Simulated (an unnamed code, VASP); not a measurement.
**Si2Mo: VASP beside the unnamed code**

INCAR

```
  PREC = Accurate
  ENCUT = 400
  EDIFF = 1E-8
  ISMEAR = -1
  SIGMA = 0.08
  LREAL = F
  LASPH = T
  NELM = 200
  ALGO = Normal
  ISIF = 2
  LWAVE = F
  LCHARG = F
  LNONCOLLINEAR = T
  MAGMOM = 0 0 0 0 0 0 0 0 0
  LORBIT = 11
  LSORBIT = T
  GGA_COMPAT = F
  LORBMOM = T
  LMAXMIX = 4
  GGA = PE
  LEFG = T
  NBANDS = 35
  KPAR = 4
```

File KPOINTS:

```
Automatic mesh
0
Gamma
  16 16 16
```

The input POSCAR:

```
Si2Mo
1.0
   -1.6000000000      1.6000000000      3.9305000000
    1.6000000000     -1.6000000000      3.9305000000
    1.6000000000      1.6000000000     -3.9305000000
Si Mo
2 1
Direct
    0.3330000000      0.3330000000      0.0000000000
    0.6670000000      0.6670000000      0.0000000000
    0.0000000000      0.0000000000      0.0000000000
```

Input for the unnamed code:

```yaml
crystal:
  lattice:
    - [-1.6, 1.6, 3.9305]
    - [1.6, -1.6, 3.9305]
    - [1.6, 1.6, -3.9305]
  atoms:
    - { symbol: Si, position: [0.333, 0.333, 0.0] }
    - { symbol: Si, position: [0.667, 0.667, 0.0] }
    - { symbol: Mo, position: [0.0, 0.0, 0.0] }
kpoints:
  mp_grid: { grid: [16, 16, 16] }
  band_path:
    path:
      - [0.0, 0.0, 0.0]
      - [0.0, 0.0, 0.5]
      - [0.25, 0.25, 0.25]
      - [0.0, 0.5, 0.0]
      - [0.0, 0.0, 0.0]
      - [0.5, 0.5, -0.5]
      - [0.2914270847, 0.7085729153, -0.2914270847]
      - [-0.2914270847, 0.2914270847, 0.2914270847]
      - [0.0, 0.0, 0.0]
    npoints: 14
scf:
  occupations: { method: fermi_dirac, width: 0.08 }
  mixing: { algorithm: msr1, beta: 0.5 }
hamiltonian:
  xc: pbe
  pseudopotentials: { kind: paw_fr }
output:
  forces: true
  stress: true
  eigenvalues: true
  efg: { contact_densities: true }
  populations: true
basis:
  ecutwfc: "44.1 Ry"
magnetization:
  noncollinear: true
  spin_orbit: true
```

Alike in both runs: task electric field gradients; functional PBE; k mesh 16 × 16 × 16; occupations fermi-dirac, width 0.08 eV; non-collinear spin, spin-orbit coupling.

|  | VASP | unnamed code |
| --- | --- | --- |
| version | VASP 6.6.1 | unnamed code |
| potentials or method | VASP PAW PBE potentials, release 64 (Si, Mo_sv) | PAW with the unnamed code's default frozen-core files, scalar-relativistic |
| plane-wave cutoff (eV) | 400 | 600 |
| valence electrons in the cell | 22 | 22 |

|  | VASP | unnamed code | unnamed code less VASP |
| --- | --- | --- | --- |
| pressure (GPa) | 2.0 | 2.2 | +0.21 |
| traceless stress, the component that is largest in VASP (GPa) | -0.78 | -0.78 | -0.005 |
| rms of the force components (eV/Å) | 0.129 | 0.131 | +0.0021 |

Atom by atom the forces differ by 0.002 eV/Å (rms over components). With one functional, cell and mesh, what is left measures potentials, basis and numerics.

Run times:

|  | VASP | unnamed code |
| --- | --- | --- |
| wall time | not given | 139 s |
| run on | 4 cores (one MPI rank each) | 1 thread |
| processor | AMD EPYC 7R13 (Zen 3) | Intel Xeon Platinum 8375C (Ice Lake) |
| launch command | `mpirun -np 4 vasp_ncl > vasp.out` | `dft run input.yaml --threads 1 --pin off --max-ram 3072MiB --backend cpu --events-out ev --progress --plain --runs-dir out` |

Each time is that of a single run on a host shared with other jobs, which can slow it. A run may also have computed things that aren't shown. The unnamed code was a development build.
